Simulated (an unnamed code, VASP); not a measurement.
**Ta2N in VASP and in the unnamed code**

File INCAR:

```
SYSTEM = Ta2N
ALGO = Normal ; EDIFF = 1E-7
ENCUT = 520 ; GGA = PS
ISIF = 2 ; ISMEAR = 0
LASPH = .TRUE. ; LCHARG = .FALSE.
LREAL = .FALSE. ; LWAVE = .FALSE.
NBANDS = 20 ; NELM = 80
PREC = Accurate ; SIGMA = 0.15
```

Contents of KPOINTS:

```
k-points
0
G
  18 18 10
  0 0 0
```

File POSCAR:

```
Ta2N
1.0
    3.1072194512      0.0000000000      0.0000000000
   -1.5536097256      2.6909309799      0.0000000000
    0.0000000000      0.0000000000      5.0184701357
Ta N
2 1
Direct
    0.6666666667      0.3333333333      0.7463700642
    0.3333333333      0.6666666667      0.2536299358
    0.0000000000      0.0000000000      0.0000000000
```

Input for the unnamed code:

```yaml
crystal:
  lattice:
    - [3.1072194512, 0.0, 0.0]
    - [-1.5536097256, 2.6909309799, 0.0]
    - [0.0, 0.0, 5.0184701357]
  atoms:
    - { symbol: Ta, position: [0.6666666667, 0.3333333333, 0.7463700642] }
    - { symbol: Ta, position: [0.3333333333, 0.6666666667, 0.2536299358] }
    - { symbol: "N", position: [0.0, 0.0, 0.0] }
basis:
  ecutwfc: 520.0
kpoints:
  mp_grid: { grid: [18, 18, 10] }
hamiltonian:
  xc: pbesol
  pseudopotentials: { kind: paw, paw: { folder: soft_1 } }
scf:
  occupations: { method: gaussian, width: 0.15 }
output:
  forces: true
  stress: true
  eigenvalues: true
```

Alike in both runs: task single point; functional PBEsol; k mesh 18 × 18 × 10; occupations gaussian, width 0.15 eV; no spin polarisation.

```csv
,VASP,unnamed code
version,VASP 6.6.1,unnamed code
potentials or method,"VASP PAW PBE potentials, release 64 (Ta_pv, N)","scalar-relativistic, plane waves, PAW"
plane-wave cutoff (eV),520,520
valence electrons in the cell,27,31
```

VASP gave:

- gap on the k mesh at the Fermi level (eV): none
- pressure (GPa): -15.1
- traceless stress, the component that is largest in VASP (GPa): -3.76
- rms of the force components (eV/Å): 0.045

Task: Which values does the unnamed code return?

Result: gap on the k mesh at the Fermi level (eV): none; pressure (GPa): -15.5; traceless stress, the component that is largest in VASP (GPa): -3.70; rms of the force components (eV/Å): 0.067.

VASP's potentials were made for PBE, not for PBEsol, and the unnamed code warns of the same on its side. Atom by atom the forces differ by 0.021 eV/Å (rms over components). A gap of «none» marks a metal or a gap that the smearing closes. VASP's potentials hold 27 valence electrons a cell and the unnamed code's 31, so a difference there can come from the potentials and not from the codes.

Spin-orbit coupling is off throughout.

Cost of the runs:

|  | VASP | unnamed code |
| --- | --- | --- |
| wall time | not given | 5.6 s |
| run on | 1 core | 2 threads |
| processor | Intel Xeon 6975P-C (Granite Rapids) | Intel Xeon 6975P-C (Granite Rapids) |
| launch command | `mpirun -np 1 vasp_std > vasp.out` | `dft run input.yaml --threads 2 --pin off --max-ram 4096MiB --backend cpu --events-out ev --progress --plain --runs-dir out` |

Each time is that of a single run on a shared host, so it is rough. A time includes anything else that the run computed. The unnamed code was a development build. These times show the scale of the cost.
